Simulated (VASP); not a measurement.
Set up this calculation in VASP 6.6.1, as the native input.

```
Task                   : relaxation of cell and atoms
Functional             : revPBE
Potentials or basis    : VASP PAW PBE potentials, release 64 (Yb, In_d, C)
Cutoff                 : 600 eV
k mesh                 : 3 × 3 × 3
Occupations            : gaussian, width 0.01 eV
Spin                   : no spin polarisation
Target pressure        : 10 GPa
Dipole correction      : no
Further INCAR settings : ALGO = Normal; EDIFF = 1e-06; IBRION = 2; EDIFFG = -0.1; NSW = 80; ISIF = 3
```

The structure of Yb3InC lies in POSCAR:

```
Yb3InC
1.0
    5.0632470000      0.0000000000      0.0000000000
    0.0000000000      5.0632470000      0.0000000000
    0.0000000000      0.0000000000      5.0632470000
Yb In C
3 1 1
Direct
    0.5000000000      0.0000000000      0.5000000000
    0.5000000000      0.5000000000      0.0000000000
    0.0000000000      0.5000000000      0.5000000000
    0.0000000000      0.0000000000      0.0000000000
    0.5000000000      0.5000000000      0.5000000000
```

The input as run:

INCAR

```
ALGO = Normal ; EDIFF = 1E-6
EDIFFG = -0.1 ; ENCUT = 600
GGA = RE ; IBRION = 2
ISIF = 3 ; ISMEAR = 0
LASPH = True ; LCHARG = False
LREAL = False ; LWAVE = False
NELM = 60 ; NSW = 80
PREC = Accurate ; PSTRESS = 100.0
SIGMA = 0.01
```

KPOINTS

```
k-points
0
Gamma
  3 3 3
```

Potentials or basis: VASP PAW PBE potentials, release 64 (Yb, In_d, C).

Run with:

```sh
$ cat potpaw_PBE.64/Yb/POTCAR potpaw_PBE.64/In_d/POTCAR potpaw_PBE.64/C/POTCAR > POTCAR
$ mpirun -np 1 vasp_std > vasp.out
```

Results of the run:

The relaxed volume is 20.83 Å³/atom and the relaxed cell is a = 4.705 Å, b = 4.705 Å, c = 4.705 Å, α = 90.00°, β = 90.00°, γ = 90.00°. The space group after relaxing (to 0.05 Å) is Pm-3m (No. 221), the energy change on relaxing (the enthalpy is what falls) is +97.8 meV/atom and the ionic steps are 6. The pressure after relaxing is 10.6 GPa.

Caveat: the k points lie up to 0.45 Å⁻¹ apart in the final cell; the cell is relaxed towards a set pressure, so the enthalpy falls and the energy may rise; the volume moved by over 15 % at a fixed basis, so the end points are rough; the PAW data sets were made with another functional, which shifts forces and pressure a little; without U or exact exchange the f levels are misplaced, which can close gaps and shift moments and volumes.

Wall time 16 min on 1 thread of Intel(R) Xeon(R) 6975P-C (Granite Rapids) (shared host), peak memory 0.27 GiB.
